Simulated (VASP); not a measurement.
The system is KF.

```
K F
1.0
     4.44015    0.00000    0.00000
    -2.22008    3.84528    0.00000
     0.00000    0.00000    5.29614
K F
2 2
Direct
  0.33333 0.66667 0.93750
  0.66667 0.33333 0.43750
  0.33333 0.66667 0.43750
  0.66667 0.33333 0.93750
```

This cell differs from its parent crystal: epitaxial xy strain -1.0%.

Base run:

* Program: VASP 6.6.1
* Functional: PBE
* Potentials or basis: VASP PAW PBE potentials, release 64 (K_sv, F)
* Cutoff: 520 eV
* k mesh: 6 × 6 × 6
* Occupations: fermi-dirac, width 0.02 eV
* Spin: no spin polarisation

Its results: band gap on the k mesh 5.43 eV; pressure 1.7 GPa.

Task: The run is repeated on the same cell with these changes: functional from PBE to r2SCAN; occupations from fermi-dirac, width 0.02 eV to gaussian, width 0.01 eV. What comes out?

Result: Band gap on the k mesh 6.02 eV; pressure 0.4 GPa.

Caveats: the structure was generated, so it needn't be the stable form of KF; the PAW data sets were made with another functional, which shifts forces and pressure a little (at least some runs).

A k mesh can miss the band edges.

Wall time of the runs with 4 atoms in the input: PBE single point, 40 s; r2SCAN single point, 2.1 min. They ran on one MPI rank of Intel Xeon Platinum 8488C (Sapphire Rapids). Launch command: `mpirun -np 1 vasp_std > vasp.out`. Each time covers all that its run computed. The hosts were shared, so the times are rough.
